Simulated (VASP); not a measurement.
A run of VASP 6.6.1 is set up as follows.

File INCAR:

```
SYSTEM = TaC
PREC = Accurate
ENCUT = 520
EDIFF = 1E-8
ISMEAR = -1
SIGMA = 0.05
LREAL = .False.
LASPH = .True.
NELM = 120
ALGO = Normal
ISIF = 2
LWAVE = .False.
LCHARG = .False.
GGA = PE
LEFG = .True.
NBANDS = 14
GGA_COMPAT = .False.
```

Contents of KPOINTS:

```
regular mesh
0
Gamma
  10 10 10
  0 0 0
```

Contents of POSCAR:

```
TaC
1.0
    0.0000000000      2.2230000000      2.2230000000
    2.2230000000      0.0000000000      2.2230000000
    2.2230000000      2.2230000000      0.0000000000
Ta C
1 1
Direct
    0.0000000000      0.0000000000      0.0000000000
    0.5000000000      0.5000000000      0.5000000000
```

Potentials or basis: VASP PAW PBE potentials, release 64 (Ta_pv, C).

Launch:

```bash
$ cat potpaw_PBE.64/Ta_pv/POTCAR potpaw_PBE.64/C/POTCAR > POTCAR
$ mpirun -np 1 vasp_std > vasp.out
```

(1) Predict the pressure.

(2) What does it give for the band gap on the k mesh?

Results:

(1) 7.3 GPa.

(2) zero (an odd number of electrons rules out a gap without spin polarisation).

Caveat: the cell stands under pressure; spin-orbit coupling is left out, which moves the levels of the heavy elements.

Cost: the VASP run behind this (2 atoms in its input) took 37 s on one MPI rank of AMD EPYC 7R43 (Zen 3). The host was shared, so the time is rough.
